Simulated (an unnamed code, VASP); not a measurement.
# One calculation of MoSeS, two programs

```
S Mo Se
1.0
     3.20459    0.00000    0.00000
    -1.60229    2.77525    0.00000
     0.00000    0.00000   24.52000
S Mo Se
1 1 1
Cartesian
  0.0000 1.8502 13.7629
  1.6023 0.9251 15.2970
  0.0000 1.8502 16.9980
```

Alike in both runs: task single point; functional PBEsol; k mesh 12 × 12 × 1; occupations gaussian, width 0.04 eV; no spin polarisation.

|  | VASP | unnamed code |
| --- | --- | --- |
| version | VASP 6.6.1 | unnamed code |
| potentials or method | VASP PAW PBE potentials, release 64 (S, Mo_sv, Se), cutoff 400 eV | scalar-relativistic, plane waves, PAW |
| valence electrons in the cell | 26 | 36 |

The unnamed code gave:

| Item | Value |
| --- | --- |
| gap on the k mesh at the Fermi level (eV) | 1.71 |
| least direct gap on the mesh (eV) | 1.71 |
| rms of the force components (eV/Å) | 0.071 |

Q: Estimate VASP's values.

A: gap on the k mesh at the Fermi level (eV): 1.71; least direct gap on the mesh (eV): 1.71; rms of the force components (eV/Å): 0.072.

VASP's potentials were made for PBE, not for PBEsol, and the unnamed code warns of the same on its side. Atom by atom the forces differ by 0.022 eV/Å (rms over components). With one functional, cell and mesh, what is left measures potentials, basis and numerics. VASP's potentials hold 26 valence electrons a cell and the unnamed code's 36, so a difference there can come from the potentials and not from the codes.

Run times:

- unnamed code: 8.9 s of wall time on 2 threads of an Intel Xeon Platinum 8375C (Ice Lake), started by `dft run input.yaml --threads 2 --pin off --max-ram 5120MiB --backend cpu --events-out ev --progress --plain --runs-dir out`.

Each time is that of a single run on a host shared with other jobs, which can slow it. A time includes anything else that the run computed. The unnamed code was a development build. These times show the scale of the cost.
